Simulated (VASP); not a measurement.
Mo, 1 atom in the cell. It takes space group Im-3m (No. 229, cubic). The conventional cell has a = 3.151 Å, b = 3.151 Å, c = 3.151 Å, α = 90.00°, β = 90.00°, γ = 90.00°. Mo (site symmetry m-3m) has 14 Mo at 2.73 to 3.15 Å within 3.6 Å. 

* Program: VASP 6.6.1
* Task: single point
* Functional: r2SCAN
* Potentials or basis: VASP PAW PBE potentials, release 64 (Mo_sv)
* Cutoff: 550 eV
* k mesh: 18 × 18 × 18
* Occupations: gaussian, width 0.1 eV
* Spin: no spin polarisation
* Dipole correction: no
* Further INCAR settings: ALGO = Normal; EDIFF = 1e-06; NBANDS = 13

Potentials or basis: VASP PAW PBE potentials, release 64 (Mo_sv).

Command:

```console
$ cat potpaw_PBE.64/Mo_sv/POTCAR > POTCAR
$ cp INCAR.step1 INCAR
$ mpirun -np 1 vasp_std > vasp.out
$ cp INCAR.step2 INCAR
$ mpirun -np 1 vasp_std > vasp.out
```

Hardware: 1 thread of AMD EPYC (Zen 3) (shared host).

Task: Estimate the wall time of this run.

Result: Run time: 4.3 min on 1 thread of AMD EPYC (Zen 3), on a shared host, peak memory 0.14 GiB. Counts: k points 195.
